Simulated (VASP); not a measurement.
YB6:

```
Y B
1.0
     4.11300    0.00000    0.00000
     0.00000    4.11300    0.00000
     0.00000    0.00000    4.11300
Y B
1 6
Direct
  0.00000 0.00000 0.00000
  0.20700 0.50000 0.50000
  0.50000 0.20700 0.50000
  0.79300 0.50000 0.50000
  0.50000 0.79300 0.50000
  0.50000 0.50000 0.20700
  0.50000 0.50000 0.79300
```

```yaml
Program: VASP 6.6.1
Task: relaxation of cell and atoms
Functional: LDA
Potentials_or_basis: VASP PAW LDA potentials, release 64 (Y_sv, B)
Cutoff: 500 eV
k_mesh: 6 × 6 × 6
Occupations: gaussian, width 0.1 eV
Spin: no spin polarisation
```

At the start: pressure -6.2 GPa; volume 9.94 Å³/atom.

Q: How do energy, volume and symmetry change on relaxing?

A: Over 7 steps the energy falls by 39.8 meV/atom and the volume is 9.44 Å³/atom (-5.1 %); space group Pm-3m (No. 221, to 0.1 Å) before and after.

The path:
| step | energy change (eV) | largest force (eV/Å) | pressure (GPa) | volume (Å³) |
| --- | --- | --- | --- | --- |
| 1 | 0.0000 | 1.9841 | -6.24 | 69.58 |
| 2 | 0.6374 | 5.1323 | 1.62 | 65.75 |
| 3 | -0.2403 | 0.2225 | -5.60 | 68.14 |
| 4 | -0.2670 | 0.0498 | 3.33 | 64.93 |
| 5 | -0.2784 | 0.0505 | 0.01 | 66.04 |
| 6 | -0.2781 | 0.0966 | -0.03 | 66.10 |
| 7 | -0.2785 | 0.0002 | 0.00 | 66.06 |

Final structure:
```cif
data_structure
_symmetry_space_group_name_H-M 'P 1'
_symmetry_Int_Tables_number 1
_cell_length_a 4.0425
_cell_length_b 4.0425
_cell_length_c 4.0425
_cell_angle_alpha 90.000
_cell_angle_beta 90.000
_cell_angle_gamma 90.000
_cell_volume 66.06
loop_
_atom_site_label
_atom_site_type_symbol
_atom_site_fract_x
_atom_site_fract_y
_atom_site_fract_z
_atom_site_occupancy
Y1 Y 0.00000 0.00000 0.00000 1
B1 B 0.19902 0.50000 0.50000 1
B2 B 0.50000 0.19902 0.50000 1
B3 B 0.80098 0.50000 0.50000 1
B4 B 0.50000 0.80098 0.50000 1
B5 B 0.50000 0.50000 0.19902 1
B6 B 0.50000 0.50000 0.80098 1
```

Caveat: an odd number of electrons without spin polarisation forces a metal; a magnetic or distorted state may lie lower.

Time and hardware: the LDA cell relaxation behind this (7 atoms in its input) needed 2.6 min on one MPI rank of Intel Xeon 8481C. The command was `mpirun -np 1 vasp_std > vasp.out`. The host was shared with other jobs.
